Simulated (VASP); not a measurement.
Here is a VASP 6.6.1 calculation.

File INCAR:

```
PREC = Accurate ; ENCUT = 600
EDIFF = 1E-6 ; ISMEAR = -1
SIGMA = 0.02 ; LREAL = False
LASPH = True ; NELM = 120
ALGO = Normal ; ISIF = 2
LWAVE = False ; LCHARG = True
GGA = PE ; LELF = True
LVHAR = True ; NBANDS = 19
GGA_COMPAT = False
```

KPOINTS

```
regular mesh
0
Gamma
  8 8 8
```

File POSCAR:

```
BaF2
1.0
    0.0000000000      3.0661921341      3.0661921341
    3.0661921341      0.0000000000      3.0661921341
    3.0661921341      3.0661921341      0.0000000000
Ba F
1 2
Direct
    0.0000000000      0.0000000000      0.0000000000
    0.2500000000      0.2500000000      0.2500000000
    0.7500000000      0.7500000000      0.7500000000
```

Potentials or basis: VASP PAW PBE potentials, release 64 (Ba_sv, F).

Run with:

```bash
$ cat potpaw_PBE.64/Ba_sv/POTCAR potpaw_PBE.64/F/POTCAR > POTCAR
$ mpirun -np 1 vasp_std > vasp.out
```

Task: Predict the band gap on the k mesh.

Result: 6.91 eV (least direct gap 7.00 eV).

Task: Predict the pressure.

Result: 4.6 GPa.

Caveat: the cell differs from its parent crystal (strain -1.0%); the cell stands under pressure; spin-orbit coupling is left out, which moves the levels of the heavy elements. A k mesh can miss the band edges.

Time and hardware: the PBE single point behind this (3 atoms in its input) needed 54 s of wall time on one MPI rank of Intel Xeon 6975P-C (Granite Rapids). The host was shared with other jobs, which can slow a run.
